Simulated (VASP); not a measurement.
## ScRhC4N4: single point with PBE

ScRhC4N4:

```
Sc Rh C N
1.0
     6.01253    0.00000    0.00000
     0.00000    6.01253    0.00000
     0.00000    0.00000    6.01253
Sc Rh C N
1 1 4 4
Cartesian
  3.0063 3.0063 3.0063
  0.0000 0.0000 0.0000
  1.1068 1.1068 1.1068
  1.1068 4.9057 4.9057
  4.9057 1.1068 4.9057
  4.9057 4.9057 1.1068
  1.7823 1.7823 1.7823
  1.7823 4.2302 4.2302
  4.2302 1.7823 4.2302
  4.2302 4.2302 1.7823
```

- Program: VASP 6.6.1
- Task: single point
- Functional: PBE
- Potentials or basis: VASP PAW PBE potentials, release 64 (Sc_sv, Rh_pv, C, N)
- Cutoff: 520 eV
- k mesh: 4 × 4 × 4
- Occupations: gaussian, width 0.1 eV
- Spin: collinear spin, ferromagnetic start
- Starting moments: [0.0, 1.0, 0.0, 0.0, 0.0, 0.0, 0.0, 0.0, 0.0, 0.0] μB
- Dipole correction: no
- Further INCAR settings: ALGO = Normal; EDIFF = 1e-06; NBANDS = 46

The pressure is 3.1 GPa, the largest force is 2.633 eV/Å and the band gap on the k mesh is zero (filled and empty bands overlap). The net moment is 2.00 μB per cell. The site moments are Sc +0.02; Rh +0.91; C +0.04; N +0.07 μB and the valence electrons inside the program's atomic spheres are Sc 9.34; Rh 14.10; C 2.58; N 3.93.

Forces in eV/Å, atoms in the order of the input:
```
Sc   0.000  0.000  0.000
Rh   0.000  0.000  0.000
C   -0.683 -0.683 -0.683
C   -0.683  0.683  0.683
C    0.683 -0.683  0.683
C    0.683  0.683 -0.683
N    1.520  1.520  1.520
N    1.520 -1.520 -1.520
N   -1.520  1.520 -1.520
N   -1.520 -1.520  1.520
```

Levels at points of the mesh, in eV from the Fermi level:
Spin up:
| k point | band 29 | band 30 | band 31 | band 32 | band 33 | band 34 | band 35 | band 36 |
| --- | --- | --- | --- | --- | --- | --- | --- | --- |
| (0.00, 0.00, 0.00) | -2.53 | -0.59 | -0.59 | -0.59 | 1.78 | 1.78 | 2.35 | 2.35 |
| (0.50, 0.00, 0.00) | -2.23 | -0.70 | -0.50 | -0.50 | 1.56 | 1.86 | 2.47 | 2.47 |
| (0.50, 0.50, 0.00) | -2.20 | -0.65 | -0.40 | -0.40 | 1.52 | 1.91 | 2.42 | 2.42 |
| (0.50, 0.50, 0.50) | -2.46 | -0.44 | -0.44 | -0.44 | 1.79 | 1.79 | 2.48 | 2.48 |
Spin down:
| k point | band 28 | band 29 | band 30 | band 31 | band 32 | band 33 |
| --- | --- | --- | --- | --- | --- | --- |
| (0.00, 0.00, 0.00) | -2.21 | -2.21 | -0.03 | -0.03 | -0.03 | 1.84 |
| (0.50, 0.00, 0.00) | -2.12 | -1.91 | -0.18 | 0.08 | 0.08 | 1.60 |
| (0.50, 0.50, 0.00) | -2.07 | -1.89 | -0.11 | 0.20 | 0.20 | 1.56 |
| (0.50, 0.50, 0.50) | -2.15 | -2.15 | 0.16 | 0.16 | 0.16 | 1.84 |

Wall time 120 s on 1 thread of Intel(R) Xeon(R) 6975P-C (Granite Rapids) (shared host), peak memory 0.5 GiB.

Caveat: the cell stands under pressure; forces of over 1 eV/Å act on the atoms, so gaps and moduli don't describe the material at rest.
